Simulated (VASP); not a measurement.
Input of a VASP 6.6.1 run:

Contents of INCAR:

```
SYSTEM = Se
PREC = Accurate
ENCUT = 400
EDIFF = 1E-8
ISMEAR = -1
SIGMA = 0.03
LREAL = .FALSE.
LASPH = .TRUE.
NELM = 120
ALGO = Normal
ISIF = 2
LWAVE = .FALSE.
LCHARG = .FALSE.
LEFG = .TRUE.
NBANDS = 16
GGA_COMPAT = .FALSE.
```

File KPOINTS:

```
Automatic mesh
0
G
  8 8 6
  0 0 0
```

Contents of POSCAR:

```
Se
1.0
    4.4858247679      0.0000000000      0.0000000000
   -2.2429123840      3.8848382060      0.0000000000
    0.0000000000      0.0000000000      4.9494500000
Se
3
Direct
    0.2170000000      0.0000000000      0.1666666667
    0.0000000000      0.2170000000      0.8333333333
    0.7830000000      0.7830000000      0.5000000000
```

Potentials or basis: VASP PAW LDA potentials, release 64 (Se).

Command:

```sh
$ cat potpaw_LDA.64/Se/POTCAR > POTCAR
$ mpirun -np 1 vasp_std > vasp.out
```

(1) Predict the band gap on the k mesh.

(2) Predict the largest force.

(3) Predict the pressure.

Results:

(1) 1.13 eV (least direct gap 1.24 eV).

(2) 0.349 eV/Å.

(3) -1.1 GPa.

Caveat: the cell differs from its parent crystal (equal xx and yy strain of +3 %); without QUAD_EFG the Cq values of the log hold for a quadrupole moment of 1 mb, not for the nuclei.

Timing: the VASP run behind this (3 atoms in its input) took 46 s of wall time on one MPI rank of Intel Xeon 8481C. The host was shared, so the time is rough.
